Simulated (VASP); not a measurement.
# PbO2: relaxation of shape and atoms at fixed volume with LDA

Crystal: PbO2.

```
Pb O
1.0
     4.93998    0.00000    0.00000
     0.00000    4.93998    0.00000
     0.00000    0.00000    3.38564
Pb O
2 4
Direct
  0.00000 0.00000 0.00000
  0.50000 0.50000 0.50000
  0.30753 0.30753 0.00000
  0.80753 0.19247 0.50000
  0.19247 0.80753 0.50000
  0.69247 0.69247 0.00000
```

```json
{
 "Program": "VASP 6.6.1",
 "Task": "relaxation of shape and atoms at fixed volume",
 "Functional": "LDA",
 "Potentials or basis": "VASP PAW LDA potentials, release 64 (Pb_d, O)",
 "Cutoff": "600 eV",
 "k mesh": "6 × 6 × 8",
 "Occupations": "gaussian, width 0.05 eV",
 "Spin": "no spin polarisation",
 "Dipole correction": "no",
 "Further INCAR settings": "ALGO = Normal; EDIFF = 1e-06; IBRION = 2; EDIFFG = -0.01; NSW = 60; ISIF = 4"
}
```

The energy gained by relaxing is 0.1 meV/atom. The ionic steps are 4. The pressure after relaxing is 0.2 GPa and the largest force after relaxing is 0.009 eV/Å. The band gap on the k mesh is 0.11 eV (least direct gap 0.18 eV).

Forces on the atoms (eV/Å):
```
Pb   0.000  0.000  0.000
Pb   0.000  0.000  0.000
O    0.006  0.006  0.000
O    0.006 -0.006  0.000
O   -0.006  0.006  0.000
O   -0.006 -0.006  0.000
```

Stress tensor (GPa, compression positive):
```
0.19 0.00 0.00
0.00 0.19 0.00
0.00 0.00 0.28
```

The path:
```tsv
step	energy change (eV)	largest force (eV/Å)	pressure (GPa)	volume (Å³)
1	0.0000	0.0292	0.35	82.62
2	-0.0003	0.0019	0.25	82.62
3	-0.0003	0.0147	0.20	82.62
4	-0.0003	0.0088	0.22	82.62
```

Final structure:
```
CELL_PARAMETERS angstrom
4.93583 0.00000 0.00000
0.00000 4.93583 0.00000
0.00000 0.00000 3.39133
ATOMIC_POSITIONS crystal
Pb 0.00000 0.00000 0.00000
Pb 0.50000 0.50000 0.50000
O 0.30725 0.30725 0.00000
O 0.80725 0.19275 0.50000
O 0.19275 0.80725 0.50000
O 0.69275 0.69275 0.00000
```

Levels at points of the mesh, in eV from the valence-band top:
```tsv
k point	band 23	band 24	band 25	band 26	band 27	band 28	band 29	band 30
(0.00, 0.00, 0.00)	-0.61	-0.61	-0.59	-0.59	0.11	4.37	5.76	5.76
(0.50, 0.00, 0.00)	-0.64	-0.64	-0.37	-0.37	2.60	2.60	6.37	6.37
(0.50, 0.50, 0.00)	-0.65	-0.65	-0.47	-0.47	3.00	3.00	6.73	6.73
(0.00, 0.00, 0.50)	-1.18	-1.18	-0.80	-0.80	3.92	3.92	8.87	8.87
(0.50, 0.00, 0.50)	-0.81	-0.81	-0.15	-0.15	4.25	4.25	7.36	7.36
(0.50, 0.50, 0.50)	-0.68	-0.68	-0.52	-0.52	2.95	2.95	8.22	8.22
```

Run time: 120 s on 1 thread of Intel(R) Xeon(R) 6975P-C (Granite Rapids), with other jobs on the host, peak memory 0.25 GiB.

Caveat: spin-orbit coupling is left out, which moves the levels of the heavy elements. A k mesh can miss the band edges.
